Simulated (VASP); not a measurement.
# Sn (Fd-3m) in VASP: single point with PBEsol

Aim: the single point of Sn with PBEsol.

All numbers are computed with VASP 6.6.1; they aren't measurements. Logs are shortened: lines on timing, memory, paths and dates and some standing lists are left out, and cuts for length are marked.

## Step 1: The cell of the first run

It takes space group Fd-3m (No. 227, cubic). Conventional cell: a = 6.542 Å, b = 6.542 Å, c = 6.542 Å, α = 90.00°, β = 90.00°, γ = 90.00°. Within 3.7 Å of Sn (site symmetry -43m) lie 4 Sn at 2.83 Å.

This isn't the form of Sn at room conditions, which is tetragonal (white tin).

## Step 2: Single point, PBEsol

INCAR reads:

```
SYSTEM = Sn
PREC = Accurate ; ENCUT = 500
EDIFF = 1E-6 ; ISMEAR = 0
SIGMA = 0.05 ; LREAL = .False.
LASPH = .True. ; NELM = 120
ALGO = Normal ; ISIF = 2
LWAVE = .False. ; LCHARG = .False.
GGA = PS ; NBANDS = 21
GGA_COMPAT = .False.
```

KPOINTS reads:

```
Automatic mesh
0
Gamma
  6 6 6
  0 0 0
```

POSCAR reads:

```
Sn
1.0
    0.0000000000      3.2711315214      3.2711315214
    3.2711315214      0.0000000000      3.2711315214
    3.2711315214      3.2711315214      0.0000000000
Sn
2
Direct
    0.0000000000      0.0000000000      0.0000000000
    0.2500000000      0.2500000000      0.2500000000
```

Potentials or basis: VASP PAW PBE potentials, release 64 (Sn_d).

Started as:

```
$ cat potpaw_PBE.64/Sn_d/POTCAR > POTCAR
$ mpirun -np 1 vasp_std > vasp.out
```

OUTCAR:

```text
SYSTEM = Sn
   PREC = Accurate
   ENCUT = 500
   EDIFF = 1E-6
   ISMEAR = 0
   LREAL = .False.
   LASPH = .True.
   NELM = 120
   ISIF = 2
   GGA = PS

 ion  position               nearest neighbor table
   1  0.000  0.000  0.000-   2 2.83   2 2.83   2 2.83   2 2.83
   2  0.250  0.250  0.250-   1 2.83   1 2.83   1 2.83   1 2.83

  LATTYP: Found a face centered cubic cell.
 ALAT       =     6.5422630428

  Lattice vectors:

 A1 = (   0.0000000000,   3.2711315214,   3.2711315214)
 A2 = (   3.2711315214,   0.0000000000,   3.2711315214)
 A3 = (   3.2711315214,   3.2711315214,   0.0000000000)

Analysis of symmetry for initial positions (statically):
=====================================================================
 Subroutine PRICEL returns:
 Original cell was already a primitive cell.

 Routine SETGRP: Setting up the symmetry group for a
 face centered cubic supercell.

 Subroutine GETGRP returns: Found 48 space group operations
 (whereof 24 operations were pure point group operations)
 out of a pool of 48 trial point group operations.

The static configuration has the point symmetry T_d .
 The point group associated with its full space group is O_h .

Analysis of symmetry for dynamics (positions and initial velocities):
=====================================================================
 Subroutine PRICEL returns:
 Original cell was already a primitive cell.

 Routine SETGRP: Setting up the symmetry group for a
 face centered cubic supercell.

 Subroutine GETGRP returns: Found 48 space group operations
 (whereof 24 operations were pure point group operations)
 out of a pool of 48 trial point group operations.

The dynamic configuration has the point symmetry T_d .
 The point group associated with its full space group is O_h .

 Subroutine INISYM returns: Found 48 space group operations
 (whereof 24 operations are pure point group operations),
 and found     1 'primitive' translations

----------------------------------------------------------------------------------------

                                     Primitive cell

  volume of cell :      70.0042

  direct lattice vectors                    reciprocal lattice vectors
     0.000000000  3.271131521  3.271131521    -0.152852307  0.152852307  0.152852307
     3.271131521  0.000000000  3.271131521     0.152852307 -0.152852307  0.152852307
     3.271131521  3.271131521  0.000000000     0.152852307  0.152852307 -0.152852307

  length of vectors
     4.626078562  4.626078562  4.626078562     0.264747962  0.264747962  0.264747962

  position of ions in fractional coordinates (direct lattice)
     0.000000000  0.000000000  0.000000000
     0.250000000  0.250000000  0.250000000

  ion indices of the primitive-cell ions
   primitive index   ion index
                 1           1
                 2           2

----------------------------------------------------------------------------------------

 KPOINTS: Automatic mesh

Automatic generation of k-mesh.
 Grid dimensions read from file:
 generate k-points for:    6    6    6

 Generating k-lattice:

  Cartesian coordinates                     Fractional coordinates (reciprocal lattice)
    -0.025475385  0.025475385  0.025475385     0.166666667  0.000000000  0.000000000
     0.025475385 -0.025475385  0.025475385     0.000000000  0.166666667  0.000000000
     0.025475385  0.025475385 -0.025475385     0.000000000  0.000000000  0.166666667

  Length of vectors
     0.044124660  0.044124660  0.044124660

  Shift w.r.t. Gamma in fractional coordinates (k-lattice)
     0.000000000  0.000000000  0.000000000

 Subroutine IBZKPT returns following result:
 ===========================================

 Found     16 irreducible k-points:

 Following reciprocal coordinates:
            Coordinates               Weight
  0.000000  0.000000  0.000000      1.000000
  0.166667  0.000000  0.000000      8.000000
  0.333333  0.000000  0.000000      8.000000
  0.500000  0.000000  0.000000      4.000000
  0.166667  0.166667  0.000000      6.000000
  0.333333  0.166667  0.000000     24.000000
[... 8 lines left out ...]
 -0.333333  0.333333  0.166667     24.000000
 -0.333333  0.500000  0.166667     12.000000
   k-points           NKPTS =     16   k-points in BZ     NKDIM =     16   number of bands    NBANDS=     21
   number of dos      NEDOS =    301   number of ions     NIONS =      2
   total plane-waves  NPLWV =  46656
   dimension x,y,z NGX =    36 NGY =   36 NGZ =   36
   dimension x,y,z NGXF=    72 NGYF=   72 NGZF=   72
   ions per type =               2
   NGX,Y,Z   is equivalent  to a cutoff of  12.94, 12.94, 12.94 a.u.
   NGXF,Y,Z  is equivalent  to a cutoff of  25.87, 25.87, 25.87 a.u.
 SYSTEM =  Sn
   PREC   = accura    normal or accurate (medium, high low for compatibility)
   ISTART =      0    job   : 0-new  1-cont  2-samecut
   ICHARG =      2    charge: 1-file 2-atom 10-const
   ISPIN  =      1    spin polarized calculation?
   LNONCOLLINEAR =      F non collinear calculations
   LSORBIT =      F    spin-orbit coupling
   LASPH  =      T    aspherical Exc in radial PAW
   ENCUT  =  500.0 eV  36.75 Ry    6.06 a.u.   8.43  8.43  8.43*2*pi/ulx,y,z
   NELM   =    120;   NELMIN=  2; NELMDL= -5     # of ELM steps
   EDIFF  = 0.1E-05   stopping-criterion for ELM
   LREAL  =      F    real-space projection
   EDIFFG = 0.1E-04   stopping-criterion for IOM
   NSW    =      0    number of steps for IOM
   IBRION =     -1    ionic relax: 0-MD 1-quasi-New 2-CG
   NFREE  =      0    steps in history (QN), initial steepest desc. (CG)
   ISIF   =      2    stress and relaxation
   ISYM   =      2    0-nonsym 1-usesym 2-fastsym
   POTIM  = 0.5000    time-step for ionic-motion
   TEBEG  =    0.0;   TEEND  =   0.0 temperature during run
   PSTRESS=    0.0 pullay stress
   NELECT =      28.0000    total number of electrons
   NUPDOWN=      -1.0000    fix difference up-down
   EMIN   =  10.00;   EMAX   =-10.00  energy-range for DOS
   EFERMI =   0.00;   METHOD = LEGACY
   ISMEAR =     0;   SIGMA  =   0.05  broadening in eV -4-tet -1-fermi 0-gaus
   EFERMI_NEDOS =   21; number of points for ismear=-14 and -15
   IALGO  =     38    algorithm
   IMIX   =      4    mixing-type and parameters
     AMIX     =   0.40;   BMIX     =  1.00
     AMIX_MAG =   1.60;   BMIX_MAG =  1.00
  volume/ion in A,a.u.               =      35.00       236.21
  Fermi-wavevector in a.u.,A,eV,Ry     =   1.206200  2.279388 19.795383  1.454920
  Thomas-Fermi vector in A             =   2.341875
   LORBIT       =      0    0 simple, 1 ext, 2 COOP (PROOUT), +10 PAW based schemes
   GGA     = PS    functional components
   LHFCALC =     F    Hartree Fock is set to
   AEXX    =    0.0000 exact exchange contribution
   IVDW    =     0    specifies the selected vdW correction
   LEPSILON=     F    determine dielectric tensor
   LRPA    =     F    only Hartree local field effects (RPA)
 non-spin polarized calculation
 Gauss-broadening in eV      SIGMA  =   0.05
  energy-cutoff  :      500.00
  volume of cell :       70.00
 maximum number of plane-waves:      1807
 NGX is ok and might be reduce to    36

 number of electron      27.9999986 magnetization

 Free energy of the ion-electron system (eV)
  ---------------------------------------------------
  ext. energy  EPLUGINS =         0.00000000
  ---------------------------------------------------
  free energy    TOTEN  =        -8.43043138 eV

  energy without entropy =       -8.42990898  energy(sigma->0) =       -8.43017018

 E-fermi :   5.1333     XC(G=0):  -8.9548

 val. band max:        4.9000862744   @ k =   0.1667   0.0000   0.0000
 cond. band min:       5.1332890682   @ k =   0.5000   0.0000   0.0000
 fundamental gap:      0.2332027938
 Fermi energy:         5.1332889716

 k-point     1 :       0.0000    0.0000    0.0000
  band No.  band energies     occupation
      1     -16.3071      2.00000
      2     -16.3071      2.00000
      3     -16.3071      2.00000
      4     -16.2503      2.00000
      5     -16.2503      2.00000
      6     -15.9579      2.00000
[... 13 lines left out ...]
     20      13.1506      0.00000
     21      13.1506      0.00000

 k-point     2 :       0.1667    0.0000    0.0000
  band No.  band energies     occupation
      1     -16.3223      2.00000
      2     -16.3223      2.00000
      3     -16.3010      2.00000
      4     -16.2281      2.00000
      5     -16.2281      2.00000
      6     -15.9873      2.00000
[... 13 lines left out ...]
     20      12.0949      0.00000
     21      12.0949      0.00000

 k-point     3 :       0.3333    0.0000    0.0000
  band No.  band energies     occupation
      1     -16.3372      2.00000
      2     -16.3372      2.00000
      3     -16.2881      2.00000
      4     -16.2016      2.00000
      5     -16.2016      2.00000
      6     -16.0097      2.00000
[... 13 lines left out ...]
     20      12.4990      0.00000
     21      12.4990      0.00000

 k-point     4 :       0.5000    0.0000    0.0000
  band No.  band energies     occupation
      1     -16.3414      2.00000
      2     -16.3414      2.00000
      3     -16.2813      2.00000
      4     -16.1931      2.00000
      5     -16.1931      2.00000
      6     -16.0159      2.00000
[... 13 lines left out ...]
     20      13.8885      0.00000
     21      13.9189      0.00000

 k-point     5 :       0.1667    0.1667    0.0000
  band No.  band energies     occupation
      1     -16.3208      2.00000
      2     -16.3208      2.00000
      3     -16.3150      2.00000
      4     -16.2298      2.00000
      5     -16.2027      2.00000
      6     -16.0309      2.00000
[... 13 lines left out ...]
     20      11.6658      0.00000
     21      13.4566      0.00000
[... 190 lines left out ...]
     20      14.2978      0.00000
     21      15.5242      0.00000

 k-point    14 :       0.5000    0.3333    0.1667
  band No.  band energies     occupation
      1     -16.3614      2.00000
      2     -16.3560      2.00000
      3     -16.2502      2.00000
      4     -16.1744      2.00000
      5     -16.1305      2.00000
      6     -16.1038      2.00000
[... 13 lines left out ...]
     20      13.1509      0.00000
     21      14.8536      0.00000

 k-point    15 :      -0.3333    0.3333    0.1667
  band No.  band energies     occupation
      1     -16.3743      2.00000
      2     -16.3605      2.00000
      3     -16.2193      2.00000
      4     -16.1495      2.00000
      5     -16.1215      2.00000
      6     -16.1086      2.00000
[... 13 lines left out ...]
     20      14.4393      0.00000
     21      14.8041      0.00000

 k-point    16 :      -0.3333    0.5000    0.1667
  band No.  band energies     occupation
      1     -16.3685      2.00000
      2     -16.3685      2.00000
      3     -16.1896      2.00000
      4     -16.1896      2.00000
      5     -16.1028      2.00000
      6     -16.1028      2.00000
[... 13 lines left out ...]
     20      14.1132      0.00000
     21      15.3324      0.00000

------------------------ aborting loop because EDIFF is reached ----------------------------------------

  FORCE on cell =-STRESS in cart. coord.  units (eV):
  Direction    XX          YY          ZZ          XY          YZ          ZX
  --------------------------------------------------------------------------------------
  -------------------------------------------------------------------------------------
  Total       -0.0228381     -0.0228381     -0.0228381      0.0000000      0.0000000     -0.0000000
  in kB       -0.5226932     -0.5226932     -0.5226932      0.0000000      0.0000000     -0.0000000
  external PRESSURE =      -0.5226932 kB  Pullay stress =       0.0000000 kB

 VOLUME and BASIS-vectors are now :
 -----------------------------------------------------------------------------
  energy-cutoff  :      500.00
  volume of cell :       70.00
      direct lattice vectors                 reciprocal lattice vectors
     0.000000000  3.271131521  3.271131521    -0.152852307  0.152852307  0.152852307
     3.271131521  0.000000000  3.271131521     0.152852307 -0.152852307  0.152852307
     3.271131521  3.271131521  0.000000000     0.152852307  0.152852307 -0.152852307

 POSITION                                       TOTAL-FORCE (eV/Angst)
 -----------------------------------------------------------------------------------
      0.00000      0.00000      0.00000         0.000000      0.000000      0.000000
      1.63557      1.63557      1.63557         0.000000     -0.000000     -0.000000
 -----------------------------------------------------------------------------------
    total drift:                                0.000000      0.000000      0.000000

  FREE ENERGIE OF THE ION-ELECTRON SYSTEM (eV)
  ---------------------------------------------------
  free  energy   TOTEN  =        -8.4304313808 eV

  energy  without entropy=       -8.4299089758  energy(sigma->0) =       -8.43017018
```

Run time: 16 s. Hardware: 1 thread of Intel Xeon 8481C, shared host; peak memory 0.2 GiB.

Results:

```
Free energy            : -8.4304 eV
Pressure               : -0.1 GPa
Band gap on the k mesh : zero (bands 14 and 15 overlap by 0.20 eV)
```

Levels at points of the mesh, in eV from the Fermi level:
```tsv
k point	band 10	band 11	band 12	band 13	band 14	band 15	band 16	band 17	band 18	band 19
(0.00, 0.00, 0.00)	-21.08	-10.36	-0.75	0.20	0.20	0.20	2.25	2.25	2.25	4.95
(0.50, 0.00, 0.00)	-21.04	-8.78	-6.12	-0.97	-0.97	0.00	3.31	3.31	5.65	8.41
(0.50, 0.50, 0.00)	-21.02	-7.34	-7.34	-2.28	-2.28	0.89	0.89	7.66	7.66	9.16
```

Caveat: the PAW data sets were made with another functional, which shifts forces and pressure a little; spin-orbit coupling is left out, which moves the levels of the heavy elements.

The gap in the log of VASP goes by the Fermi energy; the results here count the filled bands.